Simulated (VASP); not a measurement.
HgTe: single point with PBEsol

The system is HgTe.

```
Hg Te
1.0
    -3.04560    3.04560    1.55941
     3.04560   -3.04560    1.55941
     3.04560    3.04560   -1.55941
Hg Te
1 1
Direct
  0.26603 0.76603 0.50000
  0.00000 0.00000 0.00000
```

```yaml
Program: VASP 6.6.1
Task: single point
Functional: PBEsol
Potentials_or_basis: VASP PAW PBE potentials, release 64 (Hg, Te)
Cutoff: 520 eV
k_mesh: 8 × 8 × 8
Occupations: fermi-dirac, width 0.02 eV
Spin: no spin polarisation
```

```
Pressure               : -3.6 GPa
Largest force          : 0.010 eV/Å
Band gap on the k mesh : zero (band 9 reaches 5.74 eV, above the bottom of band 10 at 2.76 eV)
```

Forces in eV/Å, atoms in the order of the input:
```
Hg   0.000  0.000 -0.010
Te   0.000  0.000  0.010
```

Stress tensor (GPa, compression positive):
```
-3.76  0.00  0.00
 0.00 -4.15  0.00
 0.00  0.00 -2.94
```

Levels at points of the mesh, in eV from the Fermi level:
```tsv
k point	band 6	band 7	band 8	band 9	band 10	band 11	band 12	band 13
(0.00, 0.00, 0.00)	-6.18	-3.51	-2.50	-2.47	3.40	4.52	6.83	6.86
(0.50, 0.00, 0.00)	-6.21	-4.56	-1.99	-1.06	-0.12	3.14	3.61	5.75
(0.50, 0.00, 0.50)	-6.17	-4.61	-1.97	-1.20	-0.27	3.17	3.82	5.88
(0.50, 0.50, 0.00)	-6.13	-6.09	-0.94	1.44	1.88	2.81	3.37	8.72
(0.50, 0.50, 0.50)	-6.13	-4.43	-4.39	-4.37	3.06	7.25	7.94	7.95
```

It took 66 s on 1 thread of Intel(R) Xeon(R) Platinum 8375C CPU @ 2.90GHz (Ice Lake) (shared host), peak memory 0.26 GiB.

Caveat: the PAW data sets were made with another functional, which shifts forces and pressure a little; spin-orbit coupling is left out, which moves the levels of the heavy elements.
